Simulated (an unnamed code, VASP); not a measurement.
**Ni in VASP and in the unnamed code**

The input INCAR:

```
SYSTEM = Ni
PREC     = Accurate       ! precision mode
ENCUT    = 520            ! plane-wave cutoff, eV
EDIFF    = 1E-6           ! SCF threshold, eV
ISMEAR   = -1             ! smearing method
SIGMA    = 0.05           ! smearing width, eV
LREAL    = .FALSE.        ! projectors in reciprocal space
LASPH    = .TRUE.         ! aspherical terms in the spheres
NELM     = 150            ! most SCF steps
ALGO     = Normal         ! electronic algorithm
ISIF     = 2              ! what is computed and relaxed
LWAVE    = .FALSE.        ! write WAVECAR
LCHARG   = .FALSE.        ! write CHGCAR
LNONCOLLINEAR= .TRUE.         ! non-collinear magnetism
MAGMOM   = 0 0 0.5 0 0 0.5 ! initial moments
LORBIT   = 11             ! projections on sites
LMAXMIX  = 4              ! l up to which the mixer works
NBANDS   = 32             ! bands
```

The input KPOINTS:

```
Automatic mesh
0
G
  11 11 11
  0 0 0
```

The input POSCAR:

```
Ni
1.0
    2.7674309400      0.0000000000      0.0000000000
    0.0000000000      2.7674309400      0.0000000000
    0.0000000000      0.0000000000      2.7674309400
Ni
2
Direct
    0.0000000000      0.0000000000      0.0000000000
    0.5000000000      0.5000000000      0.5000000000
```

Input for the unnamed code:

```yaml
crystal:
  lattice:
    - [2.76743094, 0.0, 0.0]
    - [0.0, 2.76743094, 0.0]
    - [0.0, 0.0, 2.76743094]
  atoms:
    - { symbol: Ni, position: [0.0, 0.0, 0.0], spin: 0.5, spin_axis: [0.0, 0.0, 1.0] }
    - { symbol: Ni, position: [0.5, 0.5, 0.5], spin: 0.5, spin_axis: [0.0, 0.0, 1.0] }
magnetization:
  noncollinear: true
kpoints:
  mp_grid: { grid: [11, 11, 11] }
scf:
  occupations: { method: fermi_dirac, width: 0.05 }
  lower_state_search: "off"
hamiltonian:
  xc: lda
  pseudopotentials: { kind: paw }
output:
  eigenvalues: false
  write_density: true
  write_potential: true
  elf: true
  volumetric_format: npy
```

Alike in both runs: task single point; functional LDA; k mesh 11 × 11 × 11; occupations fermi-dirac, width 0.05 eV; non-collinear spin.

|  | VASP | unnamed code |
| --- | --- | --- |
| version | VASP 6.6.1 | unnamed code |
| potentials or method | VASP PAW LDA potentials, release 64 (Ni) | PAW with the unnamed code's default frozen-core files, scalar-relativistic |
| plane-wave cutoff (eV) | 520 | 420 |
| valence electrons in the cell | 20 | 36 |

```tsv
	VASP	unnamed code	unnamed code less VASP
net moment per atom (μB)	0.45	0.52	+0.063
size of the moment on the site where the two differ most (μB)	0.45	0.52	+0.070
```

LDA's correlation is that of Perdew and Zunger in VASP and of Perdew and Wang (1992) in the unnamed code. Site moments also hang on the region over which each program counts them. VASP's potentials hold 20 valence electrons a cell and the unnamed code's 36, so a difference there can come from the potentials and not from the codes.

Cost of the runs:

|  | VASP | unnamed code |
| --- | --- | --- |
| wall time | not given | 25 s |
| run on | 1 core | 2 threads |
| processor | AMD EPYC 9R45 (Zen 5) | Arm Neoverse V1 |
| launch command | `mpirun -np 1 vasp_ncl > vasp.out` | `dft run input.yaml --threads 2 --pin off --max-ram 4096MiB --backend cpu --events-out ev --progress --plain --runs-dir out` |

Each time is that of a single run on a host shared with other jobs, which can slow it. A run may also have computed things that aren't shown. The unnamed code was a development build.
